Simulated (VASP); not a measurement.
# Re (P6_3/mmc) in VASP: notebook, part 2 of 2

VASP 6.6.1. The steps go on from the part before.

### 3 Single point, PBE

This run uses another cell than the first one, of 13.97 Å³/atom.

INCAR

```
PREC = Accurate
ENCUT = 520
EDIFF = 1E-6
ISMEAR = 0
SIGMA = 0.15
LREAL = False
LASPH = True
NELM = 100
ALGO = Normal
ISIF = 2
LWAVE = False
LCHARG = False
GGA = PE
NBANDS = 14
```

KPOINTS

```
Automatic mesh
0
Gamma
  18 18 10
```

POSCAR

```
Re
1.0
    2.6823000000      0.0000000000      0.0000000000
   -1.3411500000      2.3229399406      0.0000000000
    0.0000000000      0.0000000000      4.4842238099
Re
2
Direct
    0.3333333333      0.6666666667      0.2500000000
    0.6666666667      0.3333333333      0.7500000000
```

Potentials or basis: VASP PAW PBE potentials, release 64 (Re).

On the command line:

```sh
> cat potpaw_PBE.64/Re/POTCAR > POTCAR
> mpirun -np 1 vasp_std > vasp.out
```

OUTCAR:

```text
PREC = Accurate
   ENCUT = 520
   EDIFF = 1E-6
   ISMEAR = 0
   LREAL = False
   LASPH = True
   NELM = 100
   ISIF = 2
   GGA = PE

 ion  position               nearest neighbor table
   1  0.333  0.667  0.250-   2 2.72   2 2.72   2 2.72   2 2.72   2 2.72   2 2.72
   2  0.667  0.333  0.750-   1 2.72   1 2.72   1 2.72   1 2.72   1 2.72   1 2.72

  LATTYP: Found a hexagonal cell.
 ALAT       =     2.6823000000
 C/A-ratio  =     1.6717831003

  Lattice vectors:

 A1 = (   2.6823000000,   0.0000000000,   0.0000000000)
 A2 = (  -1.3411500000,   2.3229399406,   0.0000000000)
 A3 = (   0.0000000000,   0.0000000000,   4.4842238099)

Analysis of symmetry for initial positions (statically):
=====================================================================
 Subroutine PRICEL returns:
 Original cell was already a primitive cell.

 Routine SETGRP: Setting up the symmetry group for a
 hexagonal supercell.

 Subroutine GETGRP returns: Found 24 space group operations
 (whereof 12 operations were pure point group operations)
 out of a pool of 24 trial point group operations.

The static configuration has the point symmetry D_3d.
 The point group associated with its full space group is D_6h.

Analysis of symmetry for dynamics (positions and initial velocities):
=====================================================================
 Subroutine PRICEL returns:
 Original cell was already a primitive cell.

 Routine SETGRP: Setting up the symmetry group for a
 hexagonal supercell.

 Subroutine GETGRP returns: Found 24 space group operations
 (whereof 12 operations were pure point group operations)
 out of a pool of 24 trial point group operations.

The dynamic configuration has the point symmetry D_3d.
 The point group associated with its full space group is D_6h.

 Subroutine INISYM returns: Found 24 space group operations
 (whereof 12 operations are pure point group operations),
 and found     1 'primitive' translations

[... 124 lines left out ...]
   LRPA    =     F    only Hartree local field effects (RPA)
 non-spin polarized calculation
 Gauss-broadening in eV      SIGMA  =   0.15
  energy-cutoff  :      520.00
  volume of cell :       27.94
 maximum number of plane-waves:       768
 NGX is ok and might be reduce to    20

 number of electron      14.0000000 magnetization

 Free energy of the ion-electron system (eV)
  ---------------------------------------------------
  ext. energy  EPLUGINS =         0.00000000
  ---------------------------------------------------
  free energy    TOTEN  =       -24.65716487 eV

  energy without entropy =      -24.64083302  energy(sigma->0) =      -24.64899894

 E-fermi :   8.5923     XC(G=0): -14.0188

 val. band max:        8.5914022452   @ k =   0.1111   0.0556   0.0000
 cond. band min:       8.6083160003   @ k =   0.3333   0.1667   0.4000
 fundamental gap:      0.0169137551
 Fermi energy:         8.5923194200

 k-point     1 :       0.0000    0.0000    0.0000
  band No.  band energies     occupation
      1      -1.6821      2.00000
      2       1.4819      2.00000
      3       6.3838      2.00000
      4       6.8863      2.00000
      5       6.8863      2.00000
      6       7.6903      2.00000
      7       7.6903      2.00000
      8       8.8827      0.00618
      9       9.0782      0.00000
     10       9.0782      0.00000
     11      12.1810      0.00000
     12      12.1810      0.00000
     13      18.8651      0.00000
     14      22.9567      0.00000
[... 377 lines left out ...]
      1       2.6246      2.00000
      2       2.7940      2.00000
      3       2.9897      2.00000
      4       6.3273      2.00000
      5       6.4322      2.00000
      6       6.9030      2.00000
      7       7.6849      2.00000
      8      11.9363      0.00000
      9      12.6672      0.00000
     10      12.7800      0.00000
     11      14.8820      0.00000
     12      17.8497      0.00000
     13      19.2803      0.00000
     14      20.6111      0.00000

 [... further k-points ...]

------------------------ aborting loop because EDIFF is reached ----------------------------------------

  FORCE on cell =-STRESS in cart. coord.  units (eV):
  Direction    XX          YY          ZZ          XY          YZ          ZX
  --------------------------------------------------------------------------------------
  -------------------------------------------------------------------------------------
  Total        6.2619405      6.2619405      2.7722768     -0.0000000     -0.0000000      0.0000000
  in kB      359.0764397    359.0764397    158.9697755     -0.0000000     -0.0000000      0.0000000
  external PRESSURE =     292.3742183 kB  Pullay stress =       0.0000000 kB

 VOLUME and BASIS-vectors are now :
 -----------------------------------------------------------------------------
  energy-cutoff  :      520.00
  volume of cell :       27.94
      direct lattice vectors                 reciprocal lattice vectors
     2.682300000  0.000000000  0.000000000     0.372814376  0.215244480  0.000000000
    -1.341150000  2.322939941  0.000000000     0.000000000  0.430488960  0.000000000
     0.000000000  0.000000000  4.484223810     0.000000000  0.000000000  0.223004034

 POSITION                                       TOTAL-FORCE (eV/Angst)
 -----------------------------------------------------------------------------------
     -0.00000      1.54863      1.12106        -0.000000      0.000000      0.000000
      1.34115      0.77431      3.36317         0.000000     -0.000000      0.000000
 -----------------------------------------------------------------------------------
    total drift:                               -0.000000      0.000000     -0.000000

  FREE ENERGIE OF THE ION-ELECTRON SYSTEM (eV)
  ---------------------------------------------------
  free  energy   TOTEN  =       -24.6571648662 eV

  energy  without entropy=      -24.6408330204  energy(sigma->0) =      -24.64899894
```

OSZICAR:

```text
N       E                     dE             d eps       ncg     rms          rms(c)
DAV:   1     0.210516138730E+02    0.21052E+02   -0.68508E+03 12408   0.126E+03
DAV:   2    -0.249239043479E+02   -0.45976E+02   -0.40484E+02 10126   0.290E+02
DAV:   3    -0.259545172587E+02   -0.10306E+01   -0.10097E+01  9690   0.441E+01
DAV:   4    -0.259641859718E+02   -0.96687E-02   -0.96625E-02  9514   0.286E+00
DAV:   5    -0.259643722851E+02   -0.18631E-03   -0.18629E-03  9710   0.706E-01    0.473E+01
DAV:   6    -0.250247134099E+02    0.93966E+00   -0.61659E-01 10776   0.218E+01    0.209E+01
DAV:   7    -0.246688460271E+02    0.35587E+00   -0.50737E-01 10856   0.193E+01    0.463E-01
DAV:   8    -0.246578484567E+02    0.10998E-01   -0.72619E-03  9704   0.732E-01    0.139E-01
DAV:   9    -0.246571487692E+02    0.69969E-03   -0.40342E-04 11392   0.204E-01    0.404E-02
DAV:  10    -0.246571632889E+02   -0.14520E-04   -0.46208E-05  9828   0.529E-02    0.126E-02
DAV:  11    -0.246571652631E+02   -0.19743E-05   -0.29619E-07  6090   0.205E-02    0.367E-03
DAV:  12    -0.246571648662E+02    0.39696E-06   -0.27653E-07  4896   0.114E-02
   1 F= -.24657165E+02 E0= -.24648999E+02  d E =-.163318E-01
```

Wall time 30 s (1 thread of Intel Xeon 6975P-C (Granite Rapids), shared host); peak memory 0.2 GiB.

Results:

| Quantity | Value |
| --- | --- |
| Free energy | -24.6572 eV |
| Pressure | 29.2 GPa |
| Band gap on the k mesh | zero (bands 7 and 8 overlap by 3.36 eV) |

Levels at points of the mesh, in eV from the Fermi level:
| k point | band 5 | band 6 | band 7 | band 8 | band 9 | band 10 |
| --- | --- | --- | --- | --- | --- | --- |
| (0.00, 0.00, 0.00) | -1.71 | -0.90 | -0.90 | 0.29 | 0.49 | 0.49 |
| (0.50, 0.00, 0.00) | -1.79 | -1.65 | -0.93 | 4.46 | 4.57 | 5.06 |
| (0.00, 0.00, 0.50) | -1.76 | -1.76 | -1.76 | -1.76 | 2.70 | 2.70 |
| (0.50, 0.00, 0.50) | 0.52 | 0.52 | 1.02 | 1.02 | 4.85 | 4.85 |

Caveat: the stress differs along the axes, from 16 to 36 GPa; spin-orbit coupling is left out, which moves the levels of the heavy elements.

### 4 Single point, PBE

This run uses another cell than the first one, of 14.03 Å³/atom.

INCAR

```
PREC     = Accurate       # precision mode
ENCUT    = 520            # plane-wave cutoff, eV
EDIFF    = 1E-7           # SCF threshold, eV
ISMEAR   = 0              # smearing method
SIGMA    = 0.15           # smearing width, eV
LREAL    = F              # projectors in reciprocal space
LASPH    = T              # aspherical terms in the spheres
NELM     = 100            # most SCF steps
ALGO     = Normal         # electronic algorithm
ISIF     = 2              # what is computed and relaxed
LWAVE    = F              # write WAVECAR
LCHARG   = F              # write CHGCAR
GGA      = PE             # functional
NBANDS   = 14             # bands
```

KPOINTS is that of step 3.

POSCAR

```
Re
1.0
    2.6361000000      0.0000000000      0.0000000000
   -1.3180500000      2.2829295669      0.0000000000
    0.0000000000      0.0000000000      4.6636000000
Re
2
Direct
    0.3333333333      0.6666666667      0.2500000000
    0.6666666667      0.3333333333      0.7500000000
```

On the command line:

```sh
> cat potpaw_PBE.64/Re/POTCAR > POTCAR
> mpirun -np 1 vasp_std > vasp.out
```

Run time: 34 s. Hardware: 1 thread of Intel Xeon 6975P-C (Granite Rapids), shared host; peak memory 0.2 GiB.

Results (log left out):

```
Free energy            : -24.4383 eV
Pressure               : 30.3 GPa
Band gap on the k mesh : zero (bands 7 and 8 overlap by 3.21 eV)
```

Stress tensor (GPa, compression positive):
```
47.84  0.00  0.00
 0.00 47.84  0.00
 0.00  0.00 -4.92
```

Levels at points of the mesh, in eV from the Fermi level:
```csv
k point,band 3,band 4,band 5,band 6,band 7,band 8,band 9,band 10,band 11,band 12
"(0.00, 0.00, 0.00)",-3.01,-1.72,-1.72,-1.08,-1.08,-0.45,0.93,0.93,3.51,3.51
"(0.50, 0.00, 0.00)",-5.95,-2.36,-1.52,-1.45,-1.40,3.96,4.97,5.32,6.38,7.38
"(0.00, 0.00, 0.50)",-3.29,-3.29,-1.69,-1.69,-1.69,-1.69,2.64,2.64,2.64,2.64
"(0.50, 0.00, 0.50)",-4.95,-4.95,0.65,0.65,0.94,0.94,4.71,4.71,5.16,5.16
```

Caveat: the stress differs along the axes, from -5 to 48 GPa; spin-orbit coupling is left out, which moves the levels of the heavy elements.

### 5 Summary

| cell | gap on the mesh (eV) | pressure (GPa) |
| --- | --- | --- |
| a = 2.729, b = 2.729, c = 4.305 Å, angles 90.0, 90.0, 120.0°, 2 atoms | none | 32.4 |
| a = 2.682, b = 2.682, c = 4.484 Å, angles 90.0, 90.0, 120.0°, 2 atoms | none | 29.2 |
| a = 2.636, b = 2.636, c = 4.664 Å, angles 90.0, 90.0, 120.0°, 2 atoms | none | 30.3 |

Alike in all rows: task single point; level PBE; potentials or basis VASP PAW PBE potentials, release 64 (Re); no spin polarisation; k mesh 18 × 18 × 10; cutoff (eV) 520; smearing gaussian 0.15 eV.

Caveats: spin-orbit coupling is left out, which moves the levels of the heavy elements; the stress differs along the axes, from 28 to 41 GPa (at least some runs); the stress differs along the axes, from 16 to 36 GPa (at least some runs); the stress differs along the axes, from -5 to 48 GPa (at least some runs).

Total energies depend on the potentials used, so only differences within one code and one set of settings carry meaning.
